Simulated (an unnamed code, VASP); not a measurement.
One calculation of C, two programs

INCAR

```
PREC = Accurate
ENCUT = 910
EDIFF = 1E-6
ISMEAR = 0
SIGMA = 0.05
LREAL = F
LASPH = T
NELM = 120
ALGO = Normal
ISIF = 2
LWAVE = F
LCHARG = F
GGA = CA
NBANDS = 11
GGA_COMPAT = F
```

KPOINTS

```
Automatic mesh
0
Gamma
  12 12 12
```

The input POSCAR:

```
C
1.0
    0.0000000000      1.7655709205      1.8086508510
    1.7655709205      0.0000000000      1.8086508510
    1.7655709205      1.7655709205      0.0000000000
C
2
Direct
    0.5000000000      0.5000000000      0.5000000000
    0.7500000000      0.7500000000      0.7500000000
```

Input for the unnamed code:

```yaml
crystal:
  lattice:
    - [0.0, 1.7655709205, 1.808650851]
    - [1.7655709205, 0.0, 1.808650851]
    - [1.7655709205, 1.7655709205, 0.0]
  atoms:
    - { symbol: C, position: [0.5, 0.5, 0.5] }
    - { symbol: C, position: [0.75, 0.75, 0.75] }
basis:
  ecutwfc: 520.0
kpoints:
  mp_grid: { grid: [12, 12, 12] }
hamiltonian:
  xc: lda
  pseudopotentials: { kind: paw, paw: { folder: soft_1 } }
scf:
  occupations: { method: gaussian, width: 0.05 }
output:
  forces: true
  stress: true
  eigenvalues: true
```

Alike in both runs: task single point; functional LDA; k mesh 12 × 12 × 12; occupations gaussian, width 0.05 eV; no spin polarisation.

|  | VASP | unnamed code |
| --- | --- | --- |
| version | VASP 6.6.1 | unnamed code |
| potentials or method | VASP PAW LDA potentials, release 64 (C_h), cutoff 910 eV | scalar-relativistic, plane waves, PAW |
| valence electrons in the cell | 8 | 8 |

|  | VASP | unnamed code | unnamed code less VASP |
| --- | --- | --- | --- |
| gap on the k mesh at the Fermi level (eV) | 3.83 | 3.84 | +0.006 |
| least direct gap on the mesh (eV) | 5.34 | 5.34 | -0.002 |

LDA's correlation is that of Perdew and Zunger in VASP and of Perdew and Wang (1992) in the unnamed code.

Noted on VASP's run: the cutoff is short for stress, so the pressure is rough.

Time and hardware:

|  | unnamed code | VASP |
| --- | --- | --- |
| wall time | 1.2 s | not given |
| run on | 1 thread | 1 core |
| processor | Arm Neoverse V2 | Intel Xeon 6975P-C (Granite Rapids) |
| launch command | `dft run input.yaml --threads 1 --pin off --max-ram 2048MiB --backend cpu --events-out ev --progress --plain --runs-dir out` | `mpirun -np 1 vasp_std > vasp.out` |

Each run was timed once on a host shared with other jobs, which can slow it. A time includes anything else that the run computed. The unnamed code was a development build. These times show the scale of the cost.
